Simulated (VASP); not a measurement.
A run of VASP 6.6.1 is set up as follows.

INCAR

```
SYSTEM = BiB
PREC = Accurate ; ENCUT = 520
EDIFF = 1E-6 ; ISMEAR = -1
SIGMA = 0.1 ; LREAL = .FALSE.
LASPH = .TRUE. ; NELM = 100
ALGO = Normal ; ISIF = 2
LWAVE = .FALSE. ; LCHARG = .FALSE.
GGA = PE ; NBANDS = 26
```

Contents of KPOINTS:

```
Automatic mesh
0
G
  11 11 7
  0 0 0
```

File POSCAR:

```
BiB
1.0
    2.7989871728      0.0000000000      0.0000000000
   -1.3994935864      2.4239939965      0.0000000000
    0.0000000000      0.0000000000      5.3711320913
Bi B
2 2
Direct
    0.0000000000      0.0000000000      0.0000000000
    0.0000000000      0.0000000000      0.5000000000
    0.3333333333      0.6666666667      0.2500000000
    0.6666666667      0.3333333333      0.7500000000
```

Potentials or basis: VASP PAW PBE potentials, release 64 (Bi_d, B).

Command:

```bash
$ cat potpaw_PBE.64/Bi_d/POTCAR potpaw_PBE.64/B/POTCAR > POTCAR
$ mpirun -np 1 vasp_std > vasp.out
```

(1) What does it give for the pressure?

(2) Estimate the band gap on the k mesh.

Results:

(1) 289.4 GPa.

(2) zero (bands 18 and 19 overlap by 5.69 eV).

Caveat: the cell stands under pressure; spin-orbit coupling is left out, which moves the levels of the heavy elements.

Time and hardware: the PBE single point behind this (4 atoms in its input) took 40 s of wall time on one MPI rank of Intel Xeon 8481C. The host was shared, so the time is rough.
